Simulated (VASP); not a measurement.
Write the native input for VASP 6.6.1 that does the following.

| Property | Result |
| --- | --- |
| Task | single point |
| Functional | PBE |
| Potentials or basis | VASP PAW PBE potentials, release 64 (Ga_d, N, O) |
| Cutoff | 520 eV |
| k mesh | 1 × 1 × 1, shifted |
| Occupations | fermi-dirac, width 0.01 eV |
| Spin | no spin polarisation |
| Dipole correction | no |
| Further INCAR settings | LREAL = Auto; ALGO = Normal; EDIFF = 1e-06; NBANDS = 169; ISYM = -1 |

The structure of Ga16N16O (a cell with a defect) lies in POSCAR:

```
Ga16N16O
1.0
    6.4372426900      0.0000000000      0.0000000000
   -3.2186213500      5.5748157000      0.0000000000
    0.0000000000      0.0000000000     10.4870679900
Ga N O
16 16 1
Direct
    0.3391254061      0.1565815008      0.2501879633
    0.1754717632      0.3340040251      0.4886640431
    0.3315900080      0.1654452551      0.7492196798
    0.1824968245      0.3358169547      1.0084189729
    0.3346342288      0.6620427660      0.2509228876
    0.1667937875      0.8305457068      0.5017443763
    0.3325276352      0.6587203924      0.7465211808
    0.1682337686      0.8315051272      0.9974264679
    0.8392674086      0.1591766718      0.2477675010
    0.6648305864      0.3324567007      0.4947366465
    0.8351249738      0.1635100372      0.7039113850
    0.6655323506      0.3359913891      1.0044362891
    0.8400545927      0.6587953487      0.2507698119
    0.6624927334      0.8229554788      0.4912043094
    0.8327380056      0.6670985340      0.7487240305
    0.6568969920      0.8131275897      1.0099554652
    0.3345201607      0.1583217480      0.4361026661
    0.1783769678      0.3297061627      0.1964609588
    0.3416576138      0.1660053516      0.9393900209
    0.1820875848      0.3374058203      0.6723284591
    0.3310011886      0.6667939539      0.4356011319
    0.1697544104      0.8267239658      0.1858667869
    0.3329388419      0.6604594867      0.9380488597
    0.1672870174      0.8306326676      0.6900061738
    0.8342019978      0.1629191164      0.4378477152
    0.6704593726      0.3271644263      0.1920152742
    0.8269343731      0.1556920855      0.9880927612
    0.6646486741      0.3342926252      0.6841704077
    0.8379470939      0.6638645510      0.4370675468
    0.6669174512      0.8195802174      0.1964575522
    0.8329649449      0.6630142052      0.9385473243
    0.6591464686      0.8191319754      0.6770154543
   -0.0663837931      0.1532187601     -0.1354731812
```

These files were run (other wordings do the same):

INCAR

```
PREC     = Accurate       # precision mode
ENCUT    = 520            # plane-wave cutoff, eV
EDIFF    = 1E-6           # SCF threshold, eV
ISMEAR   = -1             # smearing method
SIGMA    = 0.01           # smearing width, eV
LREAL    = Auto         
LASPH    = T              # aspherical terms in the spheres
NELM     = 120            # most SCF steps
ALGO     = Normal         # electronic algorithm
ISIF     = 2              # what is computed and relaxed
LWAVE    = F              # write WAVECAR
LCHARG   = T              # write CHGCAR
GGA      = PE             # functional
LELF     = T              # ELF
LVHAR    = T            
NBANDS   = 169            # bands
GGA_COMPAT= F            
ISYM     = -1
```

KPOINTS

```
explicit points
1
Reciprocal
  0.25000000   0.25000000   0.25000000 1
```

Potentials or basis: VASP PAW PBE potentials, release 64 (Ga_d, N, O).

Run with:

```bash
$ cat potpaw_PBE.64/Ga_d/POTCAR potpaw_PBE.64/N/POTCAR potpaw_PBE.64/O/POTCAR > POTCAR
$ mpirun -np 1 vasp_std > vasp.out
```

It gave:

```yaml
Pressure: 4.4 GPa
Largest_force: 0.162 eV/Å
Band_gap_on_the_k_mesh: 3.73 eV
```

Wall time 3.5 min on 1 thread of Intel(R) Xeon(R) Platinum 8488C (Sapphire Rapids) (shared host), peak memory 0.44 GiB.
